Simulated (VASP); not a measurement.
Here is a VASP 6.6.1 calculation.

File INCAR:

```
SYSTEM = C
  ALGO = Normal
  DIPOL = 0.5 0.5 0.500
  EDIFF = 1E-6
  ENCUT = 520
  GGA = PE
  GGA_COMPAT = .FALSE.
  IDIPOL = 3
  ISIF = 2
  ISMEAR = 0
  LASPH = .TRUE.
  LCHARG = .FALSE.
  LDIPOL = .TRUE.
  LREAL = .FALSE.
  LWAVE = .FALSE.
  NBANDS = 11
  NELM = 120
  NELMDL = -8
  PREC = Accurate
  SIGMA = 0.05
```

The input KPOINTS:

```
k-points
0
G
  6 6 1
  0 0 0
```

POSCAR

```
C
1.0
    2.4665055680      0.0000000000      0.0000000000
   -1.2332527840      2.1360564810      0.0000000000
    0.0000000000      0.0000000000     20.0000076040
C
2
Direct
    0.0000000000      0.0000000000      0.5000000951
    0.6666666667      0.3333333333      0.4999999049
```

Potentials or basis: VASP PAW PBE potentials, release 64 (C).

Launch:

```bash
$ cat potpaw_PBE.64/C/POTCAR > POTCAR
$ mpirun -np 1 vasp_std > vasp.out
```

(1) Predict the band gap on the k mesh.

Answers

(1) zero (filled and empty bands touch).

Caveat: the k points lie up to 0.49 Å⁻¹ apart.

The PBE single point behind this (2 atoms in its input) needed 15 s (wall time) on one MPI rank of Intel Xeon 8481C. The host was shared with other jobs, which can slow a run.
